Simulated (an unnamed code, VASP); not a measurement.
LiSi16: VASP beside the unnamed code

```
Si Li
1.0
     0.00000    5.43000    5.43000
     5.43000    0.00000    5.43000
     5.43000    5.43000    0.00000
Si Li
16 1
Cartesian
  -0.0358 -0.0353 0.0355
  1.3553 1.3557 1.3772
  2.7429 2.7437 0.0291
  4.0647 4.0710 1.3612
  2.7269 -0.0134 2.7026
  4.0517 1.3565 4.0736
  5.3977 2.7465 2.6838
  6.7861 4.0905 4.0721
  -0.0135 2.7270 2.7032
  1.3548 4.0533 4.0749
  2.7415 5.4025 2.6880
  4.0889 6.7877 4.0733
  2.7267 2.7275 5.4434
  4.0728 4.0725 6.7874
  5.4172 5.4180 5.4422
  6.7856 6.7885 6.7700
  6.7687 6.7828 9.5118
```

Alike in both runs: functional PBEsol; k mesh 2 × 2 × 2; occupations fermi-dirac, width 0.05 eV; collinear spin.

The unnamed code relaxed the structure, and its values are those at the end. VASP's run is a single point on that final structure, the one shown.

|  | VASP | unnamed code |
| --- | --- | --- |
| version | VASP 6.6.1 | unnamed code |
| potentials or method | VASP PAW PBE potentials, release 64 (Si, Li_sv) | scalar-relativistic, plane waves, PAW |
| plane-wave cutoff (eV) | 520 | 420 |
| valence electrons in the cell | 67 | 67 |

VASP gave:

| Quantity | Value |
| --- | --- |
| rms of the force components (eV/Å) | 0.011 |
| net moment per atom (μB) | 0.00 |

Q: What did the unnamed code give for the same quantities?

A: rms of the force components (eV/Å): 0.012; net moment per atom (μB): 0.00.

VASP's potentials were made for PBE, not for PBEsol, and the unnamed code warns of the same on its side. The unnamed code's warnings: seeded moment not kept.

The k mesh is coarse, so the values compare programs but aren't converged. Noted on VASP's run: the cutoff is under 1.25 times that of the potentials, so the pressure is a little rough.

How long it took:

|  | VASP | unnamed code |
| --- | --- | --- |
| wall time | not given | 36 s |
| run on | 1 core | 1 thread |
| processor | AMD EPYC 9R45 (Zen 5) | Arm Neoverse V2 |
| launch command | `mpirun -np 1 vasp_std > vasp.out` | `dft run input.yaml --threads 1 --pin off --max-ram 3072MiB --backend cpu --events-out ev --progress --plain --runs-dir out` |

Each time is that of a single run on a shared host, so it is rough. The unnamed code's time covers its whole relaxation, of 3 steps. The unnamed code was a development build.
